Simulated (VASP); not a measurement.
# Si20GeH8 in VASP: a series of runs

Runs on Si20GeH8. Level: PBE+D3(BJ). Tasks: single point.

All numbers are computed with VASP 6.6.1; they aren't measurements. Logs are shortened: lines on timing, memory, paths and dates and some standing lists are left out, and cuts for length are marked.

## Step 1: The cell of the first run

The cell holds a slab with vacuum, 29 atoms: a = 7.679 Å, b = 7.679 Å, c = 18.256 Å, α = 90.00°, β = 90.00°, γ = 90.00°.

## Step 2: Single point, PBE+D3(BJ)

The input, INCAR:

```
PREC = Accurate
ENCUT = 410
EDIFF = 1E-6
ISMEAR = -1
SIGMA = 0.02
LREAL = False
LASPH = True
NELM = 120
ALGO = Normal
ISIF = 2
LWAVE = False
LCHARG = False
GGA = PE
IVDW = 12
NBANDS = 71
GGA_COMPAT = False
NELMDL = -8
```

The input, KPOINTS:

```
regular mesh
0
Gamma
  1 1 1
```

The input, POSCAR:

```
Si20GeH8
1.0
    7.6791800000      0.0000000000      0.0000000000
    0.0000000000      7.6791800000      0.0000000000
    0.0000000000      0.0000000000     18.2555000000
H Si Ge
8 20 1
Direct
    0.4093926695      0.0000000000      0.0547780121
    0.0906086327      0.0000000000      0.0547780121
    0.9093939718      0.0000000000      0.0547780121
    0.5906099349      0.0000000000      0.0547780121
    0.4093926695      0.5000013022      0.0547780121
    0.0906086327      0.5000013022      0.0547780121
    0.9093939718      0.5000013022      0.0547780121
    0.5906099349      0.5000013022      0.0547780121
    0.2500006511      0.0000000000      0.1021883816
    0.7500019533      0.0000000000      0.1021883816
    0.2500006511      0.5000013022      0.1021883816
    0.7500019533      0.5000013022      0.1021883816
    0.2927005227      0.2528785626      0.1710333872
    0.7815287570      0.2285921153      0.1757059516
    0.2361840717      0.7438945304      0.1776505711
    0.7482439531      0.7579845765      0.1879981375
    0.0267085809      0.2350381160      0.2539563419
    0.5313978836      0.2446745616      0.2468461560
    0.0013803557      0.7260801283      0.2598285448
    0.4948054350      0.7610968879      0.2410670757
   -0.0812456538     -0.0531306728      0.3366218400
    0.4597496087     -0.0263179142      0.3274246118
   -0.0634182296      0.4672634318      0.3324477555
    0.4517148966      0.5145341039      0.3119936458
    0.1825325100      0.0837459208      0.3559365671
    0.6737959001      0.0666998299      0.4009312262
    0.2291650931      0.3798191994      0.3864643532
    0.6968191916      0.3667969757      0.3812385309
    0.4697376543      0.5459306853      0.4475966147
```

Potentials or basis: VASP PAW PBE potentials, release 64 (H, Si, Ge_d).

Run with:

```
> cat potpaw_PBE.64/H/POTCAR potpaw_PBE.64/Si/POTCAR potpaw_PBE.64/Ge_d/POTCAR > POTCAR
> mpirun -np 1 vasp_gam > vasp.out
```

OUTCAR:

```text
PREC = Accurate
   ENCUT = 410
   EDIFF = 1E-6
   ISMEAR = -1
   LREAL = False
   LASPH = True
   NELM = 120
   ISIF = 2
   GGA = PE
   IVDW = 12
   NELMDL = -8
 IVDW          = 12

 ion  position               nearest neighbor table
   1  0.409  0.000  0.055-   9 1.50
   2  0.091  0.000  0.055-   9 1.50
   3  0.909  0.000  0.055-  10 1.50
   4  0.591  0.000  0.055-  10 1.50
   5  0.409  0.500  0.055-  11 1.50
   6  0.091  0.500  0.055-  11 1.50
   7  0.909  0.500  0.055-  12 1.50
   8  0.591  0.500  0.055-  12 1.50
   9  0.250  0.000  0.102-   1 1.50   2 1.50  13 2.34  15 2.40
  10  0.750  0.000  0.102-   4 1.50   3 1.50  14 2.22  16 2.43
  11  0.250  0.500  0.102-   5 1.50   6 1.50  13 2.30  15 2.33
  12  0.750  0.500  0.102-   8 1.50   7 1.50  14 2.49  16 2.53
  13  0.293  0.253  0.171-  18 2.30  11 2.30   9 2.34  17 2.55
  14  0.782  0.229  0.176-  10 2.22  18 2.32  17 2.36  12 2.49
  15  0.236  0.744  0.178-  20 2.30  11 2.33  19 2.35   9 2.40
  16  0.748  0.758  0.188-  20 2.17  19 2.36  10 2.43  12 2.53
  17  0.027  0.235  0.254-  14 2.36  23 2.39  25 2.50  13 2.55  21 2.80  27 3.08
  18  0.531  0.245  0.247-  13 2.30  14 2.32  24 2.47  22 2.61  28 2.92
  19  0.001  0.726  0.260-  21 2.29  15 2.35  16 2.36  23 2.44
  20  0.495  0.761  0.241-  16 2.17  22 2.29  15 2.30  24 2.32
  21  0.919  0.947  0.337-  19 2.29  25 2.31  26 2.40  17 2.80
  22  0.460  0.974  0.327-  26 2.24  20 2.29  25 2.35  18 2.61
  23  0.937  0.467  0.332-  28 2.19  17 2.39  19 2.44  27 2.54
  24  0.452  0.515  0.312-  20 2.32  27 2.42  18 2.47  29 2.49  28 2.54
  25  0.183  0.084  0.356-  21 2.31  22 2.35  27 2.37  17 2.50
  26  0.674  0.067  0.401-  22 2.24  28 2.34  21 2.40
  27  0.229  0.380  0.386-  25 2.37  24 2.42  29 2.51  23 2.54  17 3.08
  28  0.697  0.367  0.381-  23 2.19  26 2.34  29 2.53  24 2.54  18 2.92
  29  0.470  0.546  0.448-  24 2.49  27 2.51  28 2.53

  LATTYP: Found a simple tetragonal cell.
 ALAT       =     7.6791800000
 C/A-ratio  =     2.3772720525

  Lattice vectors:

 A1 = (   7.6791800000,   0.0000000000,   0.0000000000)
 A2 = (   0.0000000000,   7.6791800000,   0.0000000000)
 A3 = (   0.0000000000,   0.0000000000,  18.2555000000)

Analysis of symmetry for initial positions (statically):
=====================================================================
 Subroutine PRICEL returns:
 Original cell was already a primitive cell.

 Routine SETGRP: Setting up the symmetry group for a
 simple tetragonal supercell.

 Subroutine GETGRP returns: Found  1 space group operations
 (whereof  1 operations were pure point group operations)
 out of a pool of 16 trial point group operations.

The static configuration has the point symmetry C_1 .

Analysis of symmetry for dynamics (positions and initial velocities):
=====================================================================
 Subroutine PRICEL returns:
 Original cell was already a primitive cell.

 Routine SETGRP: Setting up the symmetry group for a
 simple tetragonal supercell.

 Subroutine GETGRP returns: Found  1 space group operations
 (whereof  1 operations were pure point group operations)
 out of a pool of 16 trial point group operations.

The dynamic configuration has the point symmetry C_1 .

 Subroutine INISYM returns: Found  1 space group operations
 (whereof  1 operations are pure point group operations),
 and found     1 'primitive' translations

----------------------------------------------------------------------------------------

                                     Primitive cell

  volume of cell :    1076.5233

  direct lattice vectors                    reciprocal lattice vectors
     7.679180000  0.000000000  0.000000000     0.130222237  0.000000000  0.000000000
     0.000000000  7.679180000  0.000000000     0.000000000  0.130222237  0.000000000
     0.000000000  0.000000000 18.255500000     0.000000000  0.000000000  0.054778012

  length of vectors
     7.679180000  7.679180000 18.255500000     0.130222237  0.130222237  0.054778012

  position of ions in fractional coordinates (direct lattice)
     0.409392670  0.000000000  0.054778012
     0.090608633  0.000000000  0.054778012
     0.909393972  0.000000000  0.054778012
     0.590609935  0.000000000  0.054778012
     0.409392670  0.500001302  0.054778012
     0.090608633  0.500001302  0.054778012
[... 21 lines left out ...]
     0.696819192  0.366796976  0.381238531
     0.469737654  0.545930685  0.447596615

  ion indices of the primitive-cell ions
   primitive index   ion index
                 1           1
                 2           2
                 3           3
                 4           4
                 5           5
                 6           6
[... 21 lines left out ...]
                28          28
                29          29

----------------------------------------------------------------------------------------

 KPOINTS: regular mesh

Automatic generation of k-mesh.
 Grid dimensions read from file:
 generate k-points for:    1    1    1

 Generating k-lattice:

  Cartesian coordinates                     Fractional coordinates (reciprocal lattice)
     0.130222237  0.000000000  0.000000000     1.000000000  0.000000000  0.000000000
     0.000000000  0.130222237  0.000000000     0.000000000  1.000000000  0.000000000
     0.000000000  0.000000000  0.054778012     0.000000000  0.000000000  1.000000000

  Length of vectors
     0.130222237  0.130222237  0.054778012

  Shift w.r.t. Gamma in fractional coordinates (k-lattice)
     0.000000000  0.000000000  0.000000000

 Subroutine IBZKPT returns following result:
 ===========================================

 Found      1 irreducible k-points:

 Following reciprocal coordinates:
            Coordinates               Weight
  0.000000  0.000000  0.000000      1.000000
   k-points           NKPTS =      1   k-points in BZ     NKDIM =      1   number of bands    NBANDS=     71
   number of dos      NEDOS =    301   number of ions     NIONS =     29
   total plane-waves  NPLWV = 367416
   dimension x,y,z NGX =    54 NGY =   54 NGZ =  126
   dimension x,y,z NGXF=   108 NGYF=  108 NGZF=  252
   ions per type =               8  20   1
   NGX,Y,Z   is equivalent  to a cutoff of  11.69, 11.69, 11.47 a.u.
   NGXF,Y,Z  is equivalent  to a cutoff of  23.38, 23.38, 22.95 a.u.
 SYSTEM =  unknown system
   PREC   = accura    normal or accurate (medium, high low for compatibility)
   ISTART =      0    job   : 0-new  1-cont  2-samecut
   ICHARG =      2    charge: 1-file 2-atom 10-const
   ISPIN  =      1    spin polarized calculation?
   LNONCOLLINEAR =      F non collinear calculations
   LSORBIT =      F    spin-orbit coupling
   LASPH  =      T    aspherical Exc in radial PAW
   ENCUT  =  410.0 eV  30.13 Ry    5.49 a.u.  12.68 12.68 30.14*2*pi/ulx,y,z
   NELM   =    120;   NELMIN=  2; NELMDL= -8     # of ELM steps
   EDIFF  = 0.1E-05   stopping-criterion for ELM
   LREAL  =      F    real-space projection
   EDIFFG = 0.1E-04   stopping-criterion for IOM
   NSW    =      0    number of steps for IOM
   IBRION =     -1    ionic relax: 0-MD 1-quasi-New 2-CG
   NFREE  =      0    steps in history (QN), initial steepest desc. (CG)
   ISIF   =      2    stress and relaxation
   ISYM   =      2    0-nonsym 1-usesym 2-fastsym
   POTIM  = 0.5000    time-step for ionic-motion
   TEBEG  =    0.0;   TEEND  =   0.0 temperature during run
   PSTRESS=    0.0 pullay stress
   NELECT =     102.0000    total number of electrons
   NUPDOWN=      -1.0000    fix difference up-down
   EMIN   =  10.00;   EMAX   =-10.00  energy-range for DOS
   EFERMI =   0.00;   METHOD = LEGACY
   ISMEAR =    -1;   SIGMA  =   0.02  broadening in eV -4-tet -1-fermi 0-gaus
   EFERMI_NEDOS =   21; number of points for ismear=-14 and -15
   IALGO  =     38    algorithm
   IMIX   =      4    mixing-type and parameters
     AMIX     =   0.40;   BMIX     =  1.00
     AMIX_MAG =   1.60;   BMIX_MAG =  1.00
  volume/ion in A,a.u.               =      37.12       250.51
  Fermi-wavevector in a.u.,A,eV,Ry     =   0.746335  1.410368  7.578660  0.557016
  Thomas-Fermi vector in A             =   1.842132
   LORBIT       =      0    0 simple, 1 ext, 2 COOP (PROOUT), +10 PAW based schemes
   GGA     = PE    functional components
   LHFCALC =     F    Hartree Fock is set to
   AEXX    =    0.0000 exact exchange contribution
   IVDW    =    12    specifies the selected vdW correction
   LEPSILON=     F    determine dielectric tensor
   LRPA    =     F    only Hartree local field effects (RPA)
 non-spin polarized calculation
  energy-cutoff  :      410.00
  volume of cell :     1076.52
 maximum number of plane-waves:     10167
 NGX is ok and might be reduce to    50

 number of electron     102.0000003 magnetization

 Free energy of the ion-electron system (eV)
  ---------------------------------------------------
  ext. energy  EPLUGINS =         0.00000000
  ---------------------------------------------------
  free energy    TOTEN  =      -124.51925732 eV

  energy without entropy =     -124.51925732  energy(sigma->0) =     -124.51925732

 E-fermi :  -0.1502     XC(G=0):  -4.7297

 val. band max:       -0.5698801395   @ k =   0.0000   0.0000   0.0000
 cond. band min:       0.2702461258   @ k =   0.0000   0.0000   0.0000
 fundamental gap:      0.8401262653
 Fermi energy:        -0.1502308409

 k-point     1 :       0.0000    0.0000    0.0000
  band No.  band energies     occupation
      1     -24.3758      2.00000
      2     -24.3735      2.00000
      3     -24.3308      2.00000
      4     -24.3093      2.00000
      5     -24.3027      2.00000
      6     -12.1798      2.00000
[... 55 lines left out ...]
     62       2.0113      0.00000
     63       2.1514      0.00000
 [bands above 63 left out]

------------------------ aborting loop because EDIFF is reached ----------------------------------------

 Edisp (eV)   -5.30467

 E8    (eV) :    -2.2184

  FORCE on cell =-STRESS in cart. coord.  units (eV):
  Direction    XX          YY          ZZ          XY          YZ          ZX
  --------------------------------------------------------------------------------------
  -------------------------------------------------------------------------------------
  Total      22.69836     5.35994    -7.92584     2.95233     4.97837     2.34877
  in kB      33.78171     7.97713   -11.79593     4.39393     7.40926     3.49565
  external pressure =        9.99 kB  Pullay stress =        0.00 kB

 VOLUME and BASIS-vectors are now :
 -----------------------------------------------------------------------------
  energy-cutoff  :      410.00
  volume of cell :     1076.52
      direct lattice vectors                 reciprocal lattice vectors
     7.679180000  0.000000000  0.000000000     0.130222237  0.000000000  0.000000000
     0.000000000  7.679180000  0.000000000     0.000000000  0.130222237  0.000000000
     0.000000000  0.000000000 18.255500000     0.000000000  0.000000000  0.054778012

 POSITION                                       TOTAL-FORCE (eV/Angst)
 -----------------------------------------------------------------------------------
      3.14380      0.00000      1.00000        -0.942931     -0.368288      0.073401
      0.69580      0.00000      1.00000         0.916826      0.252456      0.070354
      6.98340      0.00000      1.00000        -0.926728     -0.254841      0.016866
      4.53540      0.00000      1.00000         0.896141      0.048357      0.209104
      3.14380      3.83960      1.00000        -0.852001      0.331922     -0.033029
      0.69580      3.83960      1.00000         0.900864     -0.134435      0.065458
[... 21 lines left out ...]
      5.35100      2.81670      6.95970        -1.962654      0.168856      0.152187
      3.60720      4.19230      8.17110         0.309539     -0.170436     -0.128719
 -----------------------------------------------------------------------------------
    total drift:                               -0.001690     -0.000556     -0.000177

  FREE ENERGIE OF THE ION-ELECTRON SYSTEM (eV)
  ---------------------------------------------------
  free  energy   TOTEN  =      -129.8239264845 eV

  energy  without entropy=     -129.8239264832  energy(sigma->0) =     -129.82392648
```

It took 3 min on 1 thread of AMD EPYC (Zen 4), shared host; peak memory 0.7 GiB.

Results:

```yaml
Free_energy: -129.8239 eV
Largest_force: 3.319 eV/Å
Dispersion_energy_per_atom: -0.183 eV
```

Forces in eV/Å, atoms in the order of the input:
```
H   -0.943 -0.368  0.073
H    0.917  0.252  0.070
H   -0.927 -0.255  0.017
H    0.896  0.048  0.209
H   -0.852  0.332 -0.033
H    0.901 -0.134  0.065
H   -0.928  0.249  0.077
H    0.825 -0.128  0.206
Si  -0.286 -0.203  0.144
Si   0.291 -1.209 -0.082
Si  -0.045 -0.041 -0.222
Si   0.327 -0.190  1.172
Si  -1.621 -0.016  0.534
Si  -0.281  1.690  0.200
Si   0.373  0.601 -0.392
Si   1.473 -0.548 -2.185
Si   1.030  0.063 -0.094
Si   0.006 -0.429  1.398
Si  -0.947 -1.003  0.328
Si  -1.438 -0.892  1.167
Si   0.023  1.609  0.631
Si  -1.656  1.502 -1.230
Si   3.139  0.566 -0.919
Si   0.174 -1.077 -0.448
Si   0.695 -0.147 -0.752
Si   1.472 -0.599  0.649
Si  -0.965  0.329 -0.608
Si  -1.963  0.169  0.152
Ge   0.310 -0.170 -0.129
```

Levels at points of the mesh, in eV from the Fermi level:
```tsv
k point	band 48	band 49	band 50	band 51	band 52	band 53	band 54	band 55
(0.00, 0.00, 0.00)	-1.02	-0.78	-0.67	-0.42	0.42	0.65	0.82	1.12
```

Caveat: the k points lie up to 0.82 Å⁻¹ apart, too coarse for converged energies, forces and pressures; the atoms stand as in a frame of molecular dynamics; there is no dipole correction, which matters where the two faces differ.

## Step 3: Single point, PBE+D3(BJ)

The input, INCAR:

```
PREC = Accurate ; ENCUT = 410
EDIFF = 1E-6 ; ISMEAR = -1
SIGMA = 0.02 ; LREAL = False
LASPH = True ; NELM = 120
ALGO = Normal ; ISIF = 2
LWAVE = False ; LCHARG = False
GGA = PE ; IVDW = 12
NBANDS = 71 ; GGA_COMPAT = False
NELMDL = -8
```

KPOINTS is that of step 2.

The input, POSCAR:

```
Si20GeH8
1.0
    7.6791800000      0.0000000000      0.0000000000
    0.0000000000      7.6791800000      0.0000000000
    0.0000000000      0.0000000000     18.2555000000
H Si Ge
8 20 1
Direct
    0.4093926695      0.0000000000      0.0547780121
    0.0906086327      0.0000000000      0.0547780121
    0.9093939718      0.0000000000      0.0547780121
    0.5906099349      0.0000000000      0.0547780121
    0.4093926695      0.5000013022      0.0547780121
    0.0906086327      0.5000013022      0.0547780121
    0.9093939718      0.5000013022      0.0547780121
    0.5906099349      0.5000013022      0.0547780121
    0.2500006511      0.0000000000      0.1021883816
    0.7500019533      0.0000000000      0.1021883816
    0.2500006511      0.5000013022      0.1021883816
    0.7500019533      0.5000013022      0.1021883816
    0.2740006094      0.2521493180      0.1756785626
    0.7485955532      0.2470315841      0.1761715647
    0.2158694027      0.7418370191      0.1728465394
    0.7194908831      0.7525543092      0.1781654844
    0.0086728010      0.2099182465      0.2555010819
    0.5143778372      0.2720863426      0.2500068473
   -0.0393792046      0.7201550166      0.2530963271
    0.4620936090      0.7576199542      0.2380926296
   -0.0644860519     -0.0251980029      0.3444222289
    0.4823561891      0.0113423569      0.3095176796
   -0.0487291612      0.4586687641      0.3308482375
    0.3975033793      0.5094684589      0.3073813371
    0.2124054912      0.0638609852      0.3479882775
    0.6776895450      0.0615690738      0.3997370655
    0.2274331374      0.3540351965      0.3780175837
    0.6762050115      0.3832310221      0.3735805648
    0.4401641842      0.5300565946      0.4499411136
```

Potentials or basis: VASP PAW PBE potentials, release 64 (H, Si, Ge_d).

Run with:

```
> cat potpaw_PBE.64/H/POTCAR potpaw_PBE.64/Si/POTCAR potpaw_PBE.64/Ge_d/POTCAR > POTCAR
> mpirun -np 1 vasp_gam > vasp.out
```

It took 3.1 min on 1 thread of Intel Xeon 8481C, shared host; peak memory 0.71 GiB.

It converged, with:

```yaml
Free_energy: -130.3075 eV
Largest_force: 2.253 eV/Å
Dispersion_energy_per_atom: -0.184 eV
```

Forces on the atoms (eV/Å):
```
H   -0.895 -0.287  0.144
H    0.985  0.391 -0.091
H   -0.842 -0.138  0.253
H    0.942  0.010  0.002
H   -0.813  0.182  0.105
H    0.909 -0.205 -0.060
H   -0.859  0.124  0.153
H    0.870 -0.245  0.074
Si  -0.510 -0.146  0.089
Si  -0.487 -0.011  0.164
Si  -0.353 -0.537 -0.425
Si  -0.015  0.195  0.346
Si  -1.258 -0.145 -0.271
Si   1.349 -0.154 -0.562
Si  -0.811  0.983  0.024
Si   0.707 -0.643 -0.835
Si   0.411  0.927  0.049
Si   0.188 -0.450  0.391
Si   0.472  0.224  1.027
Si   0.055 -0.347  1.015
Si  -0.408 -0.946 -0.995
Si  -0.533 -0.891 -0.680
Si   0.675  0.137 -0.827
Si   1.666  1.445 -0.464
Si  -0.556  0.422 -0.177
Si   0.992  0.741  1.037
Si  -1.838  0.089  0.817
Si  -0.655 -0.526  0.271
Ge   0.614 -0.201 -0.575
```

Levels at points of the mesh, in eV from the Fermi level:
```
           k point  band 49  band 50  band 51  band 52  band 53  band 54
(0.00, 0.00, 0.00)    -0.93    -0.51    -0.30     0.30     0.49     0.89
```

Caveat: the k points lie up to 0.82 Å⁻¹ apart, too coarse for converged energies, forces and pressures; there is no dipole correction, which matters where the two faces differ.
